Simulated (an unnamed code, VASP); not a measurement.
**Nb3Sn: VASP beside the unnamed code**

```xyz
8
Lattice="5.2225 0.0000 0.0000 0.0000 5.2225 0.0000 0.0000 0.0000 5.2225" Properties=species:S:1:pos:R:3 pbc="T T T"
Nb    1.3056    0.0000    2.6113
Nb    2.6113    3.9169    0.0000
Nb    3.9169    0.0000    2.6113
Nb    2.6113    1.3056    0.0000
Nb    0.0000    2.6113    3.9169
Nb    0.0000    2.6113    1.3056
Sn    0.0000    0.0000    0.0000
Sn    2.6113    2.6113    2.6113
```

Alike in both runs: functional revPBE; dispersion D3(BJ); k mesh 5 × 5 × 5; occupations fermi-dirac, width 0.05 eV; no spin polarisation.

The unnamed code relaxed the structure, and its values are those at the end. VASP's run is a single point on that final structure, the one shown.

```csv
,VASP,unnamed code
version,VASP 6.6.1,unnamed code
potentials or method,"VASP PAW PBE potentials, release 64 (Nb_sv, Sn_d), cutoff 520 eV","plane waves, PAW"
valence electrons in the cell,106,106
```

|  | VASP | unnamed code | unnamed code less VASP |
| --- | --- | --- | --- |
| pressure (GPa) | -0.2 | 0.0 | +0.24 |

VASP's potentials were made for PBE, not for revPBE.
